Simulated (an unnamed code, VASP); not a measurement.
# One calculation of WS2, two programs

```
W S
1.0
     3.22800    0.00000    0.00000
    -1.61400    2.79553    0.00000
     0.00000    0.00000   13.02661
W S
2 4
Direct
  0.33333 0.66667 0.25000
  0.66667 0.33333 0.75000
  0.33333 0.66667 0.61342
  0.66667 0.33333 0.11342
  0.33333 0.66667 0.88658
  0.66667 0.33333 0.38658
```

Alike in both runs: task single point; functional PBEsol; k mesh 12 × 12 × 2; occupations gaussian, width 0.05 eV; no spin polarisation.

```csv
,VASP,unnamed code
version,VASP 6.6.1,unnamed code
potentials or method,"VASP PAW PBE potentials, release 64 (W_sv, S)","scalar-relativistic, plane waves, PAW"
plane-wave cutoff (eV),520,420
valence electrons in the cell,52,52
```

|  | VASP | unnamed code | unnamed code less VASP |
| --- | --- | --- | --- |
| gap on the k mesh at the Fermi level (eV) | 0.79 | 0.79 | -0.003 |
| least direct gap on the mesh (eV) | 1.61 | 1.61 | -0.004 |
| pressure (GPa) | -21.9 | -21.9 | 0.00 |
| traceless stress, the component that is largest in VASP (GPa) | -11.54 | -11.55 | -0.010 |
| rms of the force components (eV/Å) | 1.628 | 1.633 | +0.0048 |

VASP's potentials were made for PBE, not for PBEsol, and the unnamed code warns of the same on its side. Atom by atom the forces differ by 0.005 eV/Å (rms over components).

Neither program's run includes spin-orbit coupling.

Cost of the runs:

|  | VASP | unnamed code |
| --- | --- | --- |
| wall time | not given | 8.3 s |
| run on | 1 core | 2 threads |
| processor | Intel Xeon Platinum 8259CL (Skylake/Cascade Lake) | Arm Neoverse N1 |
| launch command | `mpirun -np 1 vasp_std > vasp.out` | `dft run input.yaml --threads 2 --pin off --max-ram 4096MiB --backend cpu --events-out ev --progress --plain --runs-dir out` |

Each run was timed once on a shared host, so it is rough. A time includes anything else that the run computed. The unnamed code was a development build. These times show the scale of the cost.
